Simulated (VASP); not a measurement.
A run of VASP 6.6.1 is set up as follows.

INCAR

```
SYSTEM = Al5Ni2
  PREC = Accurate
  ENCUT = 520
  EDIFF = 1E-6
  ISMEAR = 1
  SIGMA = 0.1
  LREAL = .FALSE.
  LASPH = .TRUE.
  NELM = 120
  ALGO = Normal
  ISIF = 2
  LWAVE = .FALSE.
  LCHARG = .TRUE.
  LDIPOL = .TRUE.
  IDIPOL = 3
  DIPOL = 0.5 0.5 0.471
  GGA = PS
  LELF = .TRUE.
  LVHAR = .TRUE.
  LVACPOTAV = .TRUE.
  NBANDS = 90
  GGA_COMPAT = .FALSE.
  NELMDL = -8
```

KPOINTS

```
Automatic mesh
0
G
  8 3 1
  0 0 0
```

POSCAR

```
Al5Ni2
1.0
    2.8620229892      0.0000000000      0.0000000000
    0.0000000000      8.0950234775      0.0000000000
    0.0000000000      0.0000000000     26.6644112102
Ni Al
8 20
Direct
    0.0000000000      0.0000000000      0.2250190320
    0.0000000000      0.5000000000      0.2250190320
    0.0000000000      0.2500000000      0.3050472602
    0.0000000000      0.7500000000      0.2998906535
    0.0000000000      0.4992885281      0.3760635452
    0.0000000000      0.0007114719      0.3760635452
    0.0000000000      0.7500000000      0.4446508850
    0.0000000000      0.2500000000      0.4580750459
    0.5000000000      0.2500000000      0.2250190320
    0.5000000000      0.7500000000      0.2250190320
    0.5000000000      0.4982344307      0.2990545657
    0.5000000000      0.0017655693      0.2990545657
    0.5000000000      0.7500000000      0.3727759145
    0.5000000000      0.2500000000      0.3802682428
    0.5000000000     -0.0058076225      0.4520825028
    0.5000000000      0.5058076225      0.4520825028
    0.0000000000      0.7500000000      0.5326010473
    0.0000000000      0.0871385824      0.5364569531
    0.0000000000      0.4128614176      0.5364569531
    0.5000000000      0.9159386868      0.6078286611
    0.5000000000      0.2500000000      0.6125853166
    0.5000000000      0.5840613132      0.6078286611
    0.0000000000      0.0828552857      0.6859368074
    0.0000000000      0.4171447143      0.6859368074
    0.0000000000      0.7500000000      0.6835911227
    0.5000000000      0.2500000000      0.7626731456
    0.5000000000      0.5843691139      0.7616128351
    0.5000000000      0.9156308861      0.7616128351
```

Potentials or basis: VASP PAW PBE potentials, release 64 (Ni, Al).

Launch:

```bash
$ cat potpaw_PBE.64/Ni/POTCAR potpaw_PBE.64/Al/POTCAR > POTCAR
$ mpirun -np 1 vasp_std > vasp.out
```

Estimate the band gap on the k mesh.

zero (bands 70 and 71 overlap by 0.69 eV).

Predict the largest force.

0.602 eV/Å.

Forces in eV/Å, atoms in the order of the input:
```
Ni   0.000  0.021  0.443
Ni   0.000 -0.021  0.443
Ni   0.000  0.000 -0.006
Ni   0.000  0.000  0.000
Ni   0.000  0.000  0.001
Ni   0.000  0.000  0.001
Ni   0.000  0.000  0.003
Ni   0.000  0.000  0.002
Al   0.000  0.000 -0.331
Al   0.000  0.000 -0.602
Al   0.000 -0.001  0.006
Al   0.000  0.001  0.006
Al   0.000  0.000  0.003
Al   0.000  0.000 -0.002
Al   0.000 -0.003  0.005
Al   0.000  0.003  0.005
Al   0.000  0.000  0.001
Al   0.000 -0.012  0.000
Al   0.000  0.012  0.000
Al   0.000  0.009  0.004
Al   0.000  0.000  0.000
Al   0.000 -0.009  0.004
Al   0.000  0.004 -0.004
Al   0.000 -0.004 -0.004
Al   0.000  0.000  0.013
Al   0.000  0.000  0.004
Al   0.000  0.005  0.004
Al   0.000 -0.005  0.004
```

Caveat: the PAW data sets were made with another functional, which shifts forces and pressure a little. Spin polarisation is off, so any magnetic state and its effect on volume and gap are missing.

Cost: the PBEsol single point behind this (28 atoms in its input) needed 50 min (wall time) on one MPI rank of virtual AMD Turin. The host was shared with other jobs.
